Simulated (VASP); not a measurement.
A run of VASP 6.6.1 is set up as follows.

File INCAR:

```
SYSTEM = InCuO
PREC     = Accurate       ! precision mode
ENCUT    = 520            ! plane-wave cutoff, eV
EDIFF    = 1E-7           ! SCF threshold, eV
ISMEAR   = 0              ! smearing method
SIGMA    = 0.1            ! smearing width, eV
LREAL    = .FALSE.        ! projectors in reciprocal space
LASPH    = .TRUE.         ! aspherical terms in the spheres
NELM     = 150            ! most SCF steps
ALGO     = Normal         ! electronic algorithm
ISIF     = 2              ! what is computed and relaxed
LWAVE    = .FALSE.        ! write WAVECAR
LCHARG   = .FALSE.        ! write CHGCAR
ISPIN    = 2              ! spin polarisation
MAGMOM   = 0 1 0          ! initial moments
LORBIT   = 11             ! projections on sites
LMAXMIX  = 4              ! l up to which the mixer works
GGA      = PE             ! functional
NBANDS   = 26             ! bands
```

KPOINTS

```
Automatic mesh
0
G
  6 6 6
  0 0 0
```

Contents of POSCAR:

```
InCuO
1.0
    3.8386899393      0.0000000000      0.0000000000
    0.0000000000      3.8386899393      0.0000000000
    0.0000000000      0.0000000000      3.6431208131
In Cu O
1 1 1
Direct
    0.5000000000      0.5000000000      0.5000000000
    0.0000000000      0.0000000000      0.0000000000
    0.0000000000      0.0000000000      0.5000000000
```

Potentials or basis: VASP PAW PBE potentials, release 64 (In_d, Cu, O).

Command:

```sh
$ cat potpaw_PBE.64/In_d/POTCAR potpaw_PBE.64/Cu/POTCAR potpaw_PBE.64/O/POTCAR > POTCAR
$ mpirun -np 1 vasp_std > vasp.out
```

(1) Predict the band gap on the k mesh.

(2) Estimate the pressure.

(3) Predict the net moment.

Results:

(1) zero (filled and empty bands overlap).

(2) 0.3 GPa.

(3) 0.00 μB per cell.

Caveat: spin-orbit coupling is left out, which moves the levels of the heavy elements.

Run time: the PBE single point behind this (3 atoms in its input) took 60 s (wall time) on one MPI rank of Intel Xeon 6975P-C (Granite Rapids). The host was shared, so the time is rough.
